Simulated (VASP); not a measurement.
Write the native input for VASP 6.6.1 that does the following.

* Task: relaxation of cell and atoms
* Functional: PBE
* Potentials or basis: VASP PAW PBE potentials, release 64 (Li_sv, Si, B)
* Cutoff: 750 eV
* k mesh: 12 × 12 × 8
* Occupations: gaussian, width 0.1 eV
* Spin: no spin polarisation
* Dipole correction: no
* Further INCAR settings: ALGO = Normal; EDIFF = 1e-07; IBRION = 2; EDIFFG = -0.01; NSW = 100; ISIF = 3

The structure of LiSi2B3 lies in POSCAR:

```
LiSi2B3
1.0
    7.8375047859     -1.6222198359      0.0000000000
    7.8375047859      1.6222198359      0.0000000000
   -0.5938531623      0.0000000000      5.6537521978
Li Si B
2 4 6
Direct
    0.4329325797      0.5670674203      0.0000000000
    0.9733853665      0.0266146335      0.5000000000
    0.8727590136      0.8569454243      0.7825553074
    0.3817108462      0.3558092608      0.2863787750
    0.6441907392      0.6182891538      0.7136212250
    0.1430545757      0.1272409864      0.2174446926
    0.0381874756      0.5184316379      0.4917653364
    0.5358793829      0.0200582449      0.0248050395
    0.4815683621      0.9618125244      0.5082346636
    0.9799417551      0.4641206171      0.9751949605
    0.2824054773      0.2640237774      0.7563535142
    0.7359762226      0.7175945227      0.2436464858
```

These files were run (other wordings do the same):

INCAR

```
SYSTEM = LiSi2B3
  PREC = Accurate
  ENCUT = 750
  EDIFF = 1E-7
  ISMEAR = 0
  SIGMA = 0.1
  LREAL = .FALSE.
  LASPH = .TRUE.
  NELM = 120
  ALGO = Normal
  ISIF = 3
  LWAVE = .FALSE.
  LCHARG = .FALSE.
  GGA = PE
  IBRION = 2
  NSW = 100
  EDIFFG = -0.01
  GGA_COMPAT = .FALSE.
  NELMIN = 4
  KPAR = 4
```

KPOINTS

```
Automatic mesh
0
G
  12 12 8
  0 0 0
```

Potentials or basis: VASP PAW PBE potentials, release 64 (Li_sv, Si, B).

Command:

```sh
$ cat potpaw_PBE.64/Li_sv/POTCAR potpaw_PBE.64/Si/POTCAR potpaw_PBE.64/B/POTCAR > POTCAR
$ mpirun -np 4 vasp_std > vasp.out
```

Results of the run:

```yaml
Relaxed_volume: 11.99 Å³/atom
Relaxed_cell: a = 8.038 Å, b = 8.038 Å, c = 5.678 Å, α = 95.85°, β = 95.85°, γ = 23.23°
Space_group_after_relaxing_to_0.1_Å: C2 (No. 5)
Energy_gained_by_relaxing: 0.1 meV/atom
Ionic_steps: 6
Pressure_after_relaxing: 0.0 GPa
Largest_force_after_relaxing: 0.010 eV/Å
Band_gap_on_the_k_mesh: zero (bands 20 and 21 overlap by 1.73 eV)
```

It took 34 min on 4 MPI ranks on Intel(R) Xeon(R) 6975P-C (Granite Rapids), on a shared host, peak memory 1.9 GiB a rank.
